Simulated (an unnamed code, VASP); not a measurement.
Rb in VASP and in the unnamed code

INCAR

```
SYSTEM = Rb
PREC     = Accurate       ! precision mode
ENCUT    = 520            ! plane-wave cutoff, eV
EDIFF    = 1E-7           ! SCF threshold, eV
ISMEAR   = -1             ! smearing method
SIGMA    = 0.1            ! smearing width, eV
LREAL    = .FALSE.        ! projectors in reciprocal space
LASPH    = .TRUE.         ! aspherical terms in the spheres
NELM     = 80             ! most SCF steps
ALGO     = Normal         ! electronic algorithm
ISIF     = 2              ! what is computed and relaxed
LWAVE    = .FALSE.        ! write WAVECAR
LCHARG   = .FALSE.        ! write CHGCAR
NBANDS   = 10             ! bands
```

Contents of KPOINTS:

```
Automatic mesh
0
G
  8 8 8
  0 0 0
```

The input POSCAR:

```
Rb
1.0
   -2.6859640533      2.6859640533      2.6859640533
    2.6859640533     -2.6859640533      2.6859640533
    2.6859640533      2.6859640533     -2.6859640533
Rb
1
Direct
    0.0000000000      0.0000000000      0.0000000000
```

Input for the unnamed code:

```yaml
crystal:
  lattice:
    - [-2.6859640533, 2.6859640533, 2.6859640533]
    - [2.6859640533, -2.6859640533, 2.6859640533]
    - [2.6859640533, 2.6859640533, -2.6859640533]
  atoms:
    - { symbol: Rb, position: [0.0, 0.0, 0.0] }
hamiltonian:
  xc: lda
  pseudopotentials:
    kind: paw
    paw:
      Rb: "pseudopotentials/Rb.paw"
basis:
  ecutwfc: 800
  fft_grid_basis: typed
kpoints:
  mp_grid: { grid: [8, 8, 8], shift: [0, 0, 0] }
magnetization:
  spin_polarized: false
scf:
  occupations: { method: fermi_dirac, width: 0.1 }
  lower_state_search: "off"
output:
  stress: true
```

Alike in both runs: task single point; functional LDA; k mesh 8 × 8 × 8; occupations fermi-dirac, width 0.1 eV; no spin polarisation.

|  | VASP | unnamed code |
| --- | --- | --- |
| version | VASP 6.6.1 | unnamed code |
| potentials or method | VASP PAW LDA potentials, release 64 (Rb_sv), cutoff 520 eV | plane waves (800 eV) with PAW, scalar-relativistic |
| valence electrons in the cell | 9 | 9 |

|  | VASP | unnamed code | unnamed code less VASP |
| --- | --- | --- | --- |
| pressure (GPa) | 0.0 | 0.0 | 0.00 |

LDA's correlation is that of Perdew and Zunger in VASP and of Perdew and Wang (1992) in the unnamed code.

How long it took:

|  | VASP | unnamed code |
| --- | --- | --- |
| wall time | not given | 1.1 s |
| run on | 1 core | 2 threads |
| processor | Intel Xeon 6975P-C | Arm Neoverse V2 |
| launch command | `mpirun -np 1 vasp_std > vasp.out` | `dft run input.yaml --threads 2 --pin off --max-ram 5120MiB --backend cpu --events-out ev --progress --plain --runs-dir out` |

Each time is that of a single run on a host shared with other jobs, which can slow it. A time includes anything else that the run computed. The unnamed code was a development build. These times show the scale of the cost.
